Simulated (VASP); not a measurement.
Set up this calculation in VASP 6.6.1, as the native input.

```yaml
Task: single point
Functional: LDA
Potentials_or_basis: VASP PAW LDA potentials, release 64 (Zn, Se)
Cutoff: 500 eV
k_mesh: 8 × 8 × 8
Occupations: gaussian, width 0.02 eV
Spin: no spin polarisation
Dipole_correction: no
Further_INCAR_settings: ALGO = Normal; EDIFF = 1e-06; NBANDS = 16
```

The structure of ZnSe lies in POSCAR:

```
ZnSe
1.0
    0.0000000000      2.7836741099      2.7836741099
    2.7836741099      0.0000000000      2.7836741099
    2.7836741099      2.7836741099      0.0000000000
Zn Se
1 1
Direct
    0.0000000000      0.0000000000      0.0000000000
    0.2500000000      0.2500000000      0.2500000000
```

One way to write it, as run:

INCAR

```
SYSTEM = ZnSe
PREC = Accurate ; ENCUT = 500
EDIFF = 1E-6 ; ISMEAR = 0
SIGMA = 0.02 ; LREAL = .FALSE.
LASPH = .TRUE. ; NELM = 120
ALGO = Normal ; ISIF = 2
LWAVE = .FALSE. ; LCHARG = .FALSE.
NBANDS = 16 ; GGA_COMPAT = .FALSE.
```

KPOINTS

```
regular mesh
0
G
  8 8 8
  0 0 0
```

Potentials or basis: VASP PAW LDA potentials, release 64 (Zn, Se).

Run with:

```bash
$ cat potpaw_LDA.64/Zn/POTCAR potpaw_LDA.64/Se/POTCAR > POTCAR
$ mpirun -np 1 vasp_std > vasp.out
```

It gave:

```
Pressure               : 0.4 GPa
Band gap on the k mesh : 1.29 eV
```

It took 22 s on 1 thread of Intel Xeon 8481C, on a shared host, peak memory 0.15 GiB.
